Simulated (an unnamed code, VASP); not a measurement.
## One calculation of BaTiO3, two programs

POSCAR

```
BaTiO3
1.0
    3.9829293422      0.0000000000      0.0000000000
    0.0000000000      3.9829293422      0.0000000000
    0.0000000000      0.0000000000      3.9829293422
Ba Ti O
1 1 3
Direct
    0.0000000000      0.0000000000      0.0000000000
    0.5000000000      0.5000000000      0.5000000000
    0.5000000000      0.5000000000      0.0000000000
    0.0000000000      0.5000000000      0.5000000000
    0.5000000000      0.0000000000      0.5000000000
```

INCAR.step1

```
SYSTEM = BaTiO3
PREC = Accurate
ENCUT = 660
ISMEAR = 0
SIGMA = 0.02
LREAL = .False.
LASPH = .True.
NELM = 120
NBANDS = 28
GGA = PE
ALGO = Normal
EDIFF = 1E-5
LWAVE = .True.
LCHARG = .False.
GGA_COMPAT = .False.
```

Contents of INCAR.step2:

```
SYSTEM = BaTiO3
PREC = Accurate
ENCUT = 660
EDIFF = 1E-6
ISMEAR = 0
SIGMA = 0.02
LREAL = .False.
LASPH = .True.
NELM = 120
ALGO = Normal
ISIF = 2
LWAVE = .False.
LCHARG = .False.
METAGGA = R2SCAN
LMIXTAU = .True.
LUSE_VDW = .True.
IVDW_NL = 2
BPARAM = 11.95
CPARAM = 0.0093
NBANDS = 28
ISTART = 1
GGA_COMPAT = .False.
```

The input KPOINTS:

```
Automatic mesh
0
Gamma
  8 8 8
  0 0 0
```

Input for the unnamed code:

```yaml
crystal:
  lattice:
    - [3.9829293413, 0.0, 0.0]
    - [0.0, 3.9829293413, 0.0]
    - [0.0, 0.0, 3.9829293413]
  atoms:
    - { symbol: Ba, position: [0.0, 0.0, 0.0] }
    - { symbol: Ti, position: [0.5, 0.5, 0.5] }
    - { symbol: O, position: [0.5, 0.5, 0.0] }
    - { symbol: O, position: [0.0, 0.5, 0.5] }
    - { symbol: O, position: [0.5, 0.0, 0.5] }
basis:
  ecutwfc: 500
kpoints:
  mp_grid: { grid: [8, 8, 8] }
  band_path:
    path:
      - [[0.0, 0.0, 0.0], [0.0, 0.5, 0.0], [0.5, 0.5, 0.0], [0.0, 0.0, 0.0], [0.5, 0.5, 0.5], [0.0, 0.5, 0.0]]
      - [[0.5, 0.5, 0.5], [0.5, 0.5, 0.0]]
    npoints: 10
hamiltonian:
  xc: r2scan
  dispersion: rvv10
  pseudopotentials: { kind: paw, paw: { folder: soft_1 } }
scf:
  occupations: { method: gaussian, width: 0.02 }
  n_extra_bands: 8
output:
  forces: true
  stress: true
  eigenvalues: true
```

Alike in both runs: task single point; functional r2SCAN; dispersion rVV10; k mesh 8 × 8 × 8; occupations gaussian, width 0.02 eV; no spin polarisation.

|  | VASP | unnamed code |
| --- | --- | --- |
| version | VASP 6.6.1 | unnamed code |
| potentials or method | VASP PAW PBE potentials, release 64 (Ba_sv, Ti_sv, O) | scalar-relativistic, plane waves, PAW |
| plane-wave cutoff (eV) | 660 | 500 |
| valence electrons in the cell | 40 | 40 |

```tsv
	VASP	unnamed code	unnamed code less VASP
gap on the k mesh at the Fermi level (eV)	2.17	2.19	+0.029
least direct gap on the mesh (eV)	2.31	2.29	-0.022
pressure (GPa)	2.1	0.0	-2.07
```

VASP's potentials were made for PBE, not for r2SCAN.

Spin-orbit coupling is off throughout.

Time and hardware:

|  | unnamed code | VASP |
| --- | --- | --- |
| wall time | 5.3 s | not given |
| run on | 4 threads | 1 core |
| processor | Intel Xeon Platinum 8259CL (Skylake/Cascade Lake) | Intel Xeon 8259CL |
| launch command | `dft run input.yaml --threads 4 --pin off --max-ram 11264MiB --backend cpu --events-out ev --progress --plain --runs-dir out` | `mpirun -np 1 vasp_std > vasp.out` |

Each time is that of a single run on a host shared with other jobs, which can slow it. A time includes anything else that the run computed. The unnamed code was a development build. These times show the scale of the cost.
